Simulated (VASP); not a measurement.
A run of VASP 6.6.1 is set up as follows.

Contents of INCAR:

```
SYSTEM = Au
PREC     = Accurate       ! precision mode
ENCUT    = 400            ! plane-wave cutoff, eV
EDIFF    = 1E-6           ! SCF threshold, eV
ISMEAR   = 1              ! smearing method
SIGMA    = 0.1            ! smearing width, eV
LREAL    = .False.        ! projectors in reciprocal space
LASPH    = .True.         ! aspherical terms in the spheres
NELM     = 120            ! most SCF steps
ALGO     = Normal         ! electronic algorithm
ISIF     = 2              ! what is computed and relaxed
LWAVE    = .False.        ! write WAVECAR
LCHARG   = .False.        ! write CHGCAR
LDIPOL   = .True.       
IDIPOL   = 3            
DIPOL    = 0.5 0.5 0.328
GGA      = PE             ! functional
IVDW     = 12             ! dispersion correction
NBANDS   = 24             ! bands
GGA_COMPAT= .False.      
NELMDL   = -8
```

Contents of KPOINTS:

```
Automatic mesh
0
Gamma
  15 15 1
  0 0 0
```

POSCAR

```
Au
1.0
    2.9014182098     -0.0000000290      0.0000000000
   -1.4507090798      2.5127018912      0.0000000000
    0.0000000000      0.0000000000     28.6380180325
Au
3
Direct
    0.0000000000      0.0000000000      0.2444303231
    0.6666666667      0.3333333333      0.3283438076
    0.3333333333      0.6666666667      0.4117264510
```

Potentials or basis: VASP PAW PBE potentials, release 64 (Au).

The run is started by

```sh
$ cat potpaw_PBE.64/Au/POTCAR > POTCAR
$ mpirun -np 1 vasp_std > vasp.out
```

Q: What does it give for the band gap on the k mesh?

A: Zero (an odd number of electrons rules out a gap without spin polarisation).

Q: What does it give for the dispersion energy per atom?

A: -0.444 eV.

Q: What does it give for the largest force?

A: 0.055 eV/Å.

Forces on the atoms (eV/Å):
```
Au   0.000  0.000  0.031
Au   0.000  0.000 -0.055
Au   0.000  0.000  0.024
```

Caveat: spin-orbit coupling is left out, which moves the levels of the heavy elements.

Cost: the PBE+D3(BJ) single point behind this (3 atoms in its input) took 2.2 min (wall time) on one MPI rank of Intel Xeon 8481C. The host was shared with other jobs.
